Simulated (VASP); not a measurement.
# Li3SiN2 (P4/mmm) in VASP: a series of runs

Li3SiN2 is run at these levels: PBE; tasks: single point, relaxation of cell and atoms.

Everything below comes from runs of VASP 6.6.1. Logs are shortened: lines on timing, memory, paths and dates and some standing lists are left out, and cuts for length are marked.

### Step 1. The cell of the first run

It takes space group P4/mmm (No. 123, tetragonal). The conventional cell has a = 4.242 Å, b = 4.242 Å, c = 3.555 Å, α = 90.00°, β = 90.00°, γ = 90.00°. Within 2.4 Å of Li (site symmetry 4/mmm) lie 2 N at 1.78 Å and 4 Li at 2.12 Å. Within 2.8 Å of Li (site symmetry mmm) lie 2 Li at 2.12 Å and 6 N at 2.12 to 2.77 Å and 4 Si at 2.77 Å. Si (site symmetry 4/mmm) has 2 N at 1.78 Å within 2.4 Å. N (site symmetry 4/mmm) has 2 Si at 1.78 Å and 4 Li at 2.12 Å within 2.4 Å. Within 2.4 Å of N (site symmetry 4/mmm) lie 2 Li at 1.78 Å.

The cell was generated, and may not be a known phase.

### Step 2. Single point, PBE

File INCAR:

```
ALGO = Normal
EDIFF = 1E-7
ENCUT = 520
GGA = PE
ISIF = 2
ISMEAR = 0
LASPH = T
LCHARG = F
LREAL = F
LWAVE = F
NBANDS = 20
NELM = 60
PREC = Accurate
SIGMA = 0.1
```

File KPOINTS:

```
k-points
0
Gamma
  4 4 6
```

File POSCAR:

```
Li3SiN2
1.0
    4.2422531865      0.0000000000      0.0000000000
    0.0000000000      4.2422531865      0.0000000000
    0.0000000000      0.0000000000      3.5549586123
Li Si N
3 1 2
Direct
    0.5000000000      0.5000000000      0.5000000000
    0.0000000000      0.5000000000      0.5000000000
    0.5000000000      0.0000000000      0.5000000000
    0.0000000000      0.0000000000      0.0000000000
    0.0000000000      0.0000000000      0.5000000000
    0.5000000000      0.5000000000      0.0000000000
```

Potentials or basis: VASP PAW PBE potentials, release 64 (Li_sv, Si, N).

The run is started by

```
> cat potpaw_PBE.64/Li_sv/POTCAR potpaw_PBE.64/Si/POTCAR potpaw_PBE.64/N/POTCAR > POTCAR
> mpirun -np 1 vasp_std > vasp.out
```

OUTCAR:

```text
EDIFF = 1E-7
   ENCUT = 520
   GGA = PE
   ISIF = 2
   ISMEAR = 0
   LASPH = T
   LREAL = F
   NELM = 60
   PREC = Accurate

 ion  position               nearest neighbor table
   1  0.500  0.500  0.500-   6 1.78   6 1.78   2 2.12   3 2.12   3 2.12   2 2.12
   2  0.000  0.500  0.500-   1 2.12   5 2.12   5 2.12   1 2.12   4 2.77   4 2.77   4 2.77   4 2.77

   3  0.500  0.000  0.500-   1 2.12   5 2.12   1 2.12   5 2.12   4 2.77   4 2.77   4 2.77   4 2.77

   4  0.000  0.000  0.000-   5 1.78   5 1.78   2 2.77   2 2.77   3 2.77   3 2.77   2 2.77   2 2.77
                             3 2.77   3 2.77
   5  0.000  0.000  0.500-   4 1.78   4 1.78   2 2.12   3 2.12   2 2.12   3 2.12
   6  0.500  0.500  0.000-   1 1.78   1 1.78

  LATTYP: Found a simple tetragonal cell.
 ALAT       =     4.2422531865
 C/A-ratio  =     0.8379883180

  Lattice vectors:

 A1 = (   4.2422531865,   0.0000000000,   0.0000000000)
 A2 = (   0.0000000000,   4.2422531865,   0.0000000000)
 A3 = (   0.0000000000,   0.0000000000,   3.5549586123)

Analysis of symmetry for initial positions (statically):
=====================================================================
 Subroutine PRICEL returns:
 Original cell was already a primitive cell.

 Routine SETGRP: Setting up the symmetry group for a
 simple tetragonal supercell.

 Subroutine GETGRP returns: Found 16 space group operations
 (whereof 16 operations were pure point group operations)
 out of a pool of 16 trial point group operations.

The static configuration has the point symmetry D_4h.

Analysis of symmetry for dynamics (positions and initial velocities):
=====================================================================
 Subroutine PRICEL returns:
 Original cell was already a primitive cell.

 Routine SETGRP: Setting up the symmetry group for a
 simple tetragonal supercell.

 Subroutine GETGRP returns: Found 16 space group operations
 (whereof 16 operations were pure point group operations)
 out of a pool of 16 trial point group operations.

The dynamic configuration has the point symmetry D_4h.

 Subroutine INISYM returns: Found 16 space group operations
 (whereof 16 operations are pure point group operations),
 and found     1 'primitive' translations

----------------------------------------------------------------------------------------

                                     Primitive cell

  volume of cell :      63.9776

  direct lattice vectors                    reciprocal lattice vectors
[... 98 lines left out ...]
   IBRION =     -1    ionic relax: 0-MD 1-quasi-New 2-CG
   NFREE  =      0    steps in history (QN), initial steepest desc. (CG)
   ISIF   =      2    stress and relaxation
   ISYM   =      2    0-nonsym 1-usesym 2-fastsym
   POTIM  = 0.5000    time-step for ionic-motion
   TEBEG  =    0.0;   TEEND  =   0.0 temperature during run
   PSTRESS=    0.0 pullay stress
   NELECT =      23.0000    total number of electrons
   NUPDOWN=      -1.0000    fix difference up-down
   EMIN   =  10.00;   EMAX   =-10.00  energy-range for DOS
   EFERMI =   0.00;   METHOD = LEGACY
   ISMEAR =     0;   SIGMA  =   0.10  broadening in eV -4-tet -1-fermi 0-gaus
   EFERMI_NEDOS =   21; number of points for ismear=-14 and -15
   IALGO  =     38    algorithm
   IMIX   =      4    mixing-type and parameters
     AMIX     =   0.40;   BMIX     =  1.00
     AMIX_MAG =   1.60;   BMIX_MAG =  1.00
  volume/ion in A,a.u.               =      10.66        71.96
  Fermi-wavevector in a.u.,A,eV,Ry     =   1.164059  2.199752 18.436338  1.355033
  Thomas-Fermi vector in A             =   2.300601
   LORBIT       =      0    0 simple, 1 ext, 2 COOP (PROOUT), +10 PAW based schemes
   GGA     = PE    functional components
   LHFCALC =     F    Hartree Fock is set to
   AEXX    =    0.0000 exact exchange contribution
   IVDW    =     0    specifies the selected vdW correction
   LEPSILON=     F    determine dielectric tensor
   LRPA    =     F    only Hartree local field effects (RPA)
 non-spin polarized calculation
 Gauss-broadening in eV      SIGMA  =   0.10
  energy-cutoff  :      520.00
  volume of cell :       63.98
 maximum number of plane-waves:      1744
 NGX is ok and might be reduce to    32

 number of electron      22.9999985 magnetization

 Free energy of the ion-electron system (eV)
  ---------------------------------------------------
  ext. energy  EPLUGINS =         0.00000000
  ---------------------------------------------------
  free energy    TOTEN  =       -26.66149444 eV

  energy without entropy =      -26.64389525  energy(sigma->0) =      -26.65269485

 E-fermi :   4.6116     XC(G=0):  -9.7965

 val. band max:        4.5934856166   @ k =   0.5000   0.2500   0.1667
 cond. band min:       4.6259761749   @ k =   0.2500   0.0000   0.3333
 fundamental gap:      0.0324905583
 Fermi energy:         4.6115610589

 k-point     1 :       0.0000    0.0000    0.0000
  band No.  band energies     occupation
      1     -41.9544      2.00000
      2     -41.9228      2.00000
      3     -40.3950      2.00000
      4     -11.8838      2.00000
      5      -7.4108      2.00000
      6      -2.4806      2.00000
[... 541 lines left out ...]
     19      13.3946      0.00000
     20      15.5819      0.00000

------------------------ aborting loop because EDIFF is reached ----------------------------------------

  FORCE on cell =-STRESS in cart. coord.  units (eV):
  Direction    XX          YY          ZZ          XY          YZ          ZX
  --------------------------------------------------------------------------------------
  -------------------------------------------------------------------------------------
  Total       -0.0667125     -0.0667125      0.1590840      0.0000000     -0.0000000     -0.0000000
  in kB       -1.6706671     -1.6706671      3.9839083      0.0000000     -0.0000000     -0.0000000
  external PRESSURE =       0.2141914 kB  Pullay stress =       0.0000000 kB

 VOLUME and BASIS-vectors are now :
 -----------------------------------------------------------------------------
  energy-cutoff  :      520.00
  volume of cell :       63.98
      direct lattice vectors                 reciprocal lattice vectors
     4.242253187  0.000000000  0.000000000     0.235723790  0.000000000  0.000000000
     0.000000000  4.242253187  0.000000000     0.000000000  0.235723790  0.000000000
     0.000000000  0.000000000  3.554958612     0.000000000  0.000000000  0.281297227

 POSITION                                       TOTAL-FORCE (eV/Angst)
 -----------------------------------------------------------------------------------
      2.12113      2.12113      1.77748         0.000000      0.000000      0.000000
      0.00000      2.12113      1.77748         0.000000      0.000000      0.000000
      2.12113      0.00000      1.77748         0.000000      0.000000      0.000000
      0.00000      0.00000      0.00000         0.000000      0.000000      0.000000
      0.00000      0.00000      1.77748         0.000000      0.000000      0.000000
      2.12113      2.12113      0.00000         0.000000      0.000000      0.000000
 -----------------------------------------------------------------------------------
    total drift:                                0.000000     -0.000000     -0.000000

  FREE ENERGIE OF THE ION-ELECTRON SYSTEM (eV)
  ---------------------------------------------------
  free  energy   TOTEN  =       -26.6614944419 eV

  energy  without entropy=      -26.6438952486  energy(sigma->0) =      -26.65269485
```

stdout:

```text
POSCAR found type information on POSCAR LiSiN
 POSCAR found :  3 types and       6 ions
 scaLAPACK will be used
 LDA part: xc-table for (Slater+PW92), standard interpolation
 POSCAR, INCAR and KPOINTS ok, starting setup
 FFT: planning ... GRIDC
 FFT: planning ... GRID_SOFT
 FFT: planning ... GRID
 WAVECAR not read
 entering main loop
```

It took 12 s on 1 thread of Intel Xeon Platinum 8559C (Emerald Rapids), shared host; peak memory 0.18 GiB.

Results:

```
Free energy            : -26.6615 eV
Band gap on the k mesh : zero (an odd number of electrons rules out a gap without spin polarisation)
```

Levels at points of the mesh, in eV from the Fermi level:
```csv
k point,band 8,band 9,band 10,band 11,band 12,band 13,band 14,band 15,band 16,band 17
"(0.00, 0.00, 0.00)",-5.45,-2.94,-1.86,-1.01,-1.01,3.67,4.71,4.80,4.80,7.12
"(0.50, 0.00, 0.00)",-4.96,-4.16,-1.91,-1.88,0.15,2.63,4.09,6.04,6.05,6.38
"(0.50, 0.50, 0.00)",-5.84,-2.42,-1.76,-1.00,-1.00,3.18,4.36,4.36,5.96,5.96
"(0.00, 0.00, 0.50)",-4.27,-1.76,-1.76,-1.66,0.94,2.34,2.34,3.44,4.85,4.85
"(0.50, 0.00, 0.50)",-4.08,-1.90,-1.06,-0.95,-0.92,0.67,3.15,3.60,3.79,6.87
"(0.50, 0.50, 0.50)",-4.02,-3.51,-3.51,-1.86,2.16,2.52,2.52,5.77,5.77,5.86
```

Caveat: the k points lie up to 0.37 Å⁻¹ apart, too coarse for converged energies and pressures of a metal; the cutoff is under 1.25 times the usual one of these potentials, so pressure, stress and relaxed cells hold a basis-set (Pulay) error; an odd number of electrons without spin polarisation forces a metal; a magnetic or distorted state may lie lower.

[end of part 1 of 2]

The gap in the log of VASP goes by the Fermi energy; the results here count the filled bands.